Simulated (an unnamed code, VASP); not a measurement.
Two plane-wave programs on KTaO3

File POSCAR:

```
KTaO3
1.0
    3.9883000000      0.0000000000      0.0000000000
    0.0000000000      3.9883000000      0.0000000000
    0.0000000000      0.0000000000      3.9883000000
K Ta O
1 1 3
Direct
    0.5000000000      0.5000000000      0.5000000000
    0.0000000000      0.0000000000      0.0000000000
    0.4601085611     -0.0398914389     -0.1128300278
    0.0000000000      0.5000000000      0.0000000000
    0.0000000000      0.0000000000      0.5000000000
```

File INCAR.step1:

```
  PREC = Accurate
  ENCUT = 520
  ISMEAR = 0
  SIGMA = 0.05
  LREAL = F
  LASPH = T
  NELM = 80
  NBANDS = 27
  GGA = PE
  ALGO = Normal
  EDIFF = 1E-4
  LWAVE = T
  LCHARG = F
```

File INCAR.step2:

```
  PREC = Accurate
  ENCUT = 520
  EDIFF = 1E-6
  ISMEAR = 0
  SIGMA = 0.05
  LREAL = F
  LASPH = T
  NELM = 80
  ALGO = Normal
  ISIF = 2
  LWAVE = F
  LCHARG = T
  METAGGA = R2SCAN
  LMIXTAU = T
  LELF = T
  LVHAR = T
  NBANDS = 27
  ISTART = 1
```

File KPOINTS:

```
regular mesh
0
Gamma
  6 6 6
```

Input for the unnamed code:

```yaml
crystal:
  lattice:
    - [3.9883, 0.0, 0.0]
    - [0.0, 3.9883, 0.0]
    - [0.0, 0.0, 3.9883]
  atoms:
    - { symbol: K, position: [0.5, 0.5, 0.5] }
    - { symbol: Ta, position: [0.0, 0.0, 0.0] }
    - { symbol: O, position: [0.4601085611, -0.0398914389, -0.1128300278] }
    - { symbol: O, position: [0.0, 0.5, 0.0] }
    - { symbol: O, position: [0.0, 0.0, 0.5] }
basis:
  ecutwfc: 500
kpoints:
  mp_grid: { grid: [6, 6, 6] }
hamiltonian:
  xc: r2scan
scf:
  occupations: { method: gaussian, width: 0.05 }
output:
  forces: true
  stress: true
  eigenvalues: true
```

Alike in both runs: task single point; functional r2SCAN; k mesh 6 × 6 × 6; occupations gaussian, width 0.05 eV; no spin polarisation.

|  | VASP | unnamed code |
| --- | --- | --- |
| version | VASP 6.6.1 | unnamed code |
| potentials or method | VASP PAW PBE potentials, release 64 (K_sv, Ta_pv, O) | scalar-relativistic, plane waves, PAW |
| plane-wave cutoff (eV) | 520 | 500 |
| valence electrons in the cell | 38 | 40 |

|  | VASP | unnamed code | unnamed code less VASP |
| --- | --- | --- | --- |
| gap on the k mesh at the Fermi level (eV) | 2.42 | 2.44 | +0.027 |
| least direct gap on the mesh (eV) | 3.25 | 3.27 | +0.016 |
| pressure (GPa) | 2.6 | 1.5 | -1.10 |
| traceless stress, the component that is largest in VASP (GPa) | 1.84 | 1.96 | +0.126 |
| rms of the force components (eV/Å) | 1.179 | 1.169 | -0.0103 |

VASP's potentials were made for PBE, not for r2SCAN. Atom by atom the forces differ by 0.047 eV/Å (rms over components). With one functional, cell and mesh, what is left measures potentials, basis and numerics. VASP's potentials hold 38 valence electrons a cell and the unnamed code's 40, so a difference there can come from the potentials and not from the codes.

Spin-orbit coupling is off throughout.

Run times:

|  | unnamed code | VASP |
| --- | --- | --- |
| wall time | 46 s | not given |
| run on | 1 thread | 1 core |
| processor | Arm Neoverse V1 | Intel Xeon 8259CL |
| launch command | `dft run input.yaml --threads 1 --pin off --max-ram 2560MiB --backend cpu --events-out ev --progress --plain --runs-dir out` | `mpirun -np 1 vasp_std > vasp.out` |

Each time is that of a single run on a host shared with other jobs, which can slow it. A time includes anything else that the run computed. The unnamed code was a development build. These times show the scale of the cost.
